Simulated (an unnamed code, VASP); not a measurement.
**TiO2 in VASP and in the unnamed code**

INCAR

```
ALGO = Normal
EDIFF = 1E-6
EDIFFG = -0.005
ENCUT = 600
GGA = PE
IBRION = 2
ISIF = 3
ISMEAR = -1
LASPH = T
LCHARG = F
LREAL = F
LWAVE = F
NELM = 100
NSW = 100
PREC = Accurate
SIGMA = 0.05
```

File KPOINTS:

```
k-points
0
Gamma
  13 13 7
```

Contents of POSCAR:

```
TiO2
1.0
    2.8878374627      0.0000000000      0.0000000000
   -1.4439187314      2.5009406047      0.0000000000
    0.0000000000      0.0000000000      4.6205399404
Ti O
1 2
Direct
    0.0000000000      0.0000000000      0.0000000000
    0.3333333333      0.6666666667      0.2500000000
    0.6666666667      0.3333333333      0.7500000000
```

Input for the unnamed code:

```yaml
crystal:
  lattice:
    - [2.8878374627, 0.0, 0.0]
    - [-1.4439187314, 2.5009406047, 0.0]
    - [0.0, 0.0, 4.6205399404]
  atoms:
    - { symbol: Ti, position: [0.0, 0.0, 0.0] }
    - { symbol: O, position: [0.3333333333, 0.6666666667, 0.25] }
    - { symbol: O, position: [0.6666666667, 0.3333333333, 0.75] }
kpoints:
  mp_grid: { grid: [13, 13, 7] }
scf:
  occupations: { method: fermi_dirac, width: 0.05 }
hamiltonian:
  xc: pbe
  pseudopotentials: { kind: paw }
output:
  forces: true
  stress: true
  write_density: true
  write_potential: true
  elf: true
  volumetric_format: npy
relax:
  f_tol: 0.005
  max_steps: 80
  cell: {}
```

Alike in both runs: task relaxation of cell and atoms; functional PBE; k mesh 13 × 13 × 7; occupations fermi-dirac, width 0.05 eV; no spin polarisation.

|  | VASP | unnamed code |
| --- | --- | --- |
| version | VASP 6.6.1 | unnamed code |
| potentials or method | VASP PAW PBE potentials, release 64 (Ti_sv, O) | PAW with the unnamed code's default frozen-core files, scalar-relativistic |
| plane-wave cutoff (eV) | 600 | 420 |
| valence electrons in the cell | 24 | 24 |

```tsv
	VASP	unnamed code	unnamed code less VASP
gap on the k mesh at the Fermi level, each at its own relaxed structure (eV)	2.59	2.66	+0.064
relaxed volume (Å³/atom)	13.41	14.17	+0.756
relaxed cell length with the largest relative difference (Å)	5.185	5.493	+0.3084
```

One of these differences is far larger than is usual between the two programs; its cause wasn't traced.

Noted on VASP's run: the volume moved by over 15 %.

How long it took:

|  | VASP | unnamed code |
| --- | --- | --- |
| wall time | not given | 154 s |
| run on | 1 core | 1 thread |
| processor | AMD EPYC 7R43 (Zen 3) | Intel Xeon Platinum 8259CL (Skylake/Cascade Lake) |
| launch command | `mpirun -np 1 vasp_std > vasp.out` | `dft run input.yaml --threads 1 --pin off --max-ram 3072MiB --backend cpu --events-out ev --progress --plain --runs-dir out` |

Each run was timed once on a host shared with other jobs, which can slow it. The unnamed code's time covers its whole relaxation, of 30 steps. The unnamed code was a development build.
